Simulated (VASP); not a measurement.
Wanted: the native input for a VASP 6.6.1 run.

```yaml
Task: relaxation of cell and atoms
Functional: PBE
Dispersion: D3(BJ)
Potentials_or_basis: VASP PAW PBE potentials, release 64 (Re)
Cutoff: 600 eV
k_mesh: 18 × 18 × 6
Occupations: gaussian, width 0.1 eV
Spin: no spin polarisation
Dipole_correction: no
Further_INCAR_settings: ALGO = Normal; EDIFF = 1e-07; IBRION = 2; EDIFFG = -0.005; NSW = 70; ISIF = 3
```

The structure of Re lies in POSCAR:

```
Re
1.0
    2.7767253403      0.0000000000      0.0000000000
   -1.3883626701      2.4047146840      0.0000000000
    0.0000000000      0.0000000000      8.9505499596
Re
4
Direct
    0.0000000000      0.0000000000      0.0000000000
    0.3333333333      0.6666666667      0.2500000000
    0.0000000000      0.0000000000      0.5000000000
    0.6666666667      0.3333333333      0.7500000000
```

The input as run:

INCAR

```
SYSTEM = Re
PREC = Accurate
ENCUT = 600
EDIFF = 1E-7
ISMEAR = 0
SIGMA = 0.1
LREAL = .False.
LASPH = .True.
NELM = 120
ALGO = Normal
ISIF = 3
LWAVE = .False.
LCHARG = .False.
GGA = PE
IVDW = 12
IBRION = 2
NSW = 70
EDIFFG = -0.005
GGA_COMPAT = .False.
NELMIN = 4
```

KPOINTS

```
Automatic mesh
0
Gamma
  18 18 6
  0 0 0
```

Potentials or basis: VASP PAW PBE potentials, release 64 (Re).

Command:

```bash
$ cat potpaw_PBE.64/Re/POTCAR > POTCAR
$ mpirun -np 1 vasp_std > vasp.out
```

It gave:

The relaxed volume is 14.65 Å³/atom. The relaxed cell is a = 2.758 Å, b = 2.758 Å, c = 8.891 Å, α = 90.00°, β = 90.00°, γ = 120.00° and the space group after relaxing (to 0.1 Å) is P6_3/mmc (No. 194). The energy gained by relaxing is 7.1 meV/atom. The ionic steps are 4, the pressure after relaxing is 0.0 GPa and the dispersion energy per atom is -0.658 eV.

Caveat: the highest band is partly filled, so the run has too few bands.

It took 22 min on 1 thread of Oxide Virtual Turin-like Processor (shared host), peak memory 0.3 GiB.
